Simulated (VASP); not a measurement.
RaSe, 2 atoms in the cell. It takes space group P-6m2 (No. 187, hexagonal). The conventional cell has a = 4.680 Å, b = 4.680 Å, c = 4.265 Å, α = 90.00°, β = 90.00°, γ = 120.00°. Within 4.7 Å of Ra (site symmetry -6m2) lie 6 Se at 3.44 Å and 8 Ra at 4.26 to 4.68 Å. Within 4.7 Å of Se (site symmetry -6m2) lie 6 Ra at 3.44 Å and 8 Se at 4.26 to 4.68 Å. 

```yaml
Program: VASP 6.6.1
Task: single point
Functional: r2SCAN
Potentials_or_basis: VASP PAW PBE potentials, release 64 (Ra_sv, Se)
Cutoff: 520 eV
k_mesh: 6 × 6 × 6
Occupations: gaussian, width 0.05 eV
Spin: no spin polarisation
Dipole_correction: no
Further_INCAR_settings: ALGO = Normal; EDIFF = 1e-06; NBANDS = 15
```

Potentials or basis: VASP PAW PBE potentials, release 64 (Ra_sv, Se).

Launch:

```console
$ cat potpaw_PBE.64/Ra_sv/POTCAR potpaw_PBE.64/Se/POTCAR > POTCAR
$ cp INCAR.step1 INCAR
$ mpirun -np 1 vasp_std > vasp.out
$ cp INCAR.step2 INCAR
$ mpirun -np 1 vasp_std > vasp.out
```

Hardware: 1 thread of Intel(R) Xeon(R) 6975P-C (Granite Rapids), with other jobs on the host.

**Question.** How long does it take, and how much memory?

**Answer.** Run time: 60 s on 1 thread of Intel(R) Xeon(R) 6975P-C (Granite Rapids), on a shared host, peak memory 0.23 GiB. Counts: k points 28.
